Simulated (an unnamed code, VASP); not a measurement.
## TiCo2: VASP beside the unnamed code

```
Ti Co
1.0
     3.93493    0.00000    0.00000
    -1.96746    3.40775    0.00000
     0.00000    0.00000    2.80152
Ti Co
1 2
Direct
  0.00000 0.00000 0.00000
  0.33333 0.66667 0.50000
  0.66667 0.33333 0.50000
```

Alike in both runs: functional PBE; k mesh 12 × 12 × 16; occupations gaussian, width 0.1 eV; no spin polarisation.

The unnamed code relaxed the structure, and its values are those at the end. VASP's run is a single point on that final structure, the one shown.

|  | VASP | unnamed code |
| --- | --- | --- |
| version | VASP 6.6.1 | unnamed code |
| potentials or method | VASP PAW PBE potentials, release 64 (Ti_sv, Co_sv), cutoff 600 eV | scalar-relativistic, plane waves, PAW |
| valence electrons in the cell | 46 | 46 |

The unnamed code gave:

- gap on the k mesh at the Fermi level (eV): none
- pressure (GPa): 0.0

Task: What did VASP give for the same quantities?

Result: gap on the k mesh at the Fermi level (eV): none; pressure (GPa): -2.2.

A gap of «none» marks a metal or a gap that the smearing closes. The functional is the same, so the differences come from potentials, cutoffs and numerics.

How long it took:

- unnamed code: 11 s of wall time on 4 threads of an Intel Xeon Platinum 8488C (Sapphire Rapids), started by `dft run input.yaml --threads 4 --pin off --max-ram 8192MiB --backend cpu --events-out ev --progress --plain --runs-dir out`.

Each time is that of a single run on a shared host, so it is rough. The unnamed code's time covers its whole relaxation, of 5 steps. The unnamed code was a development build.
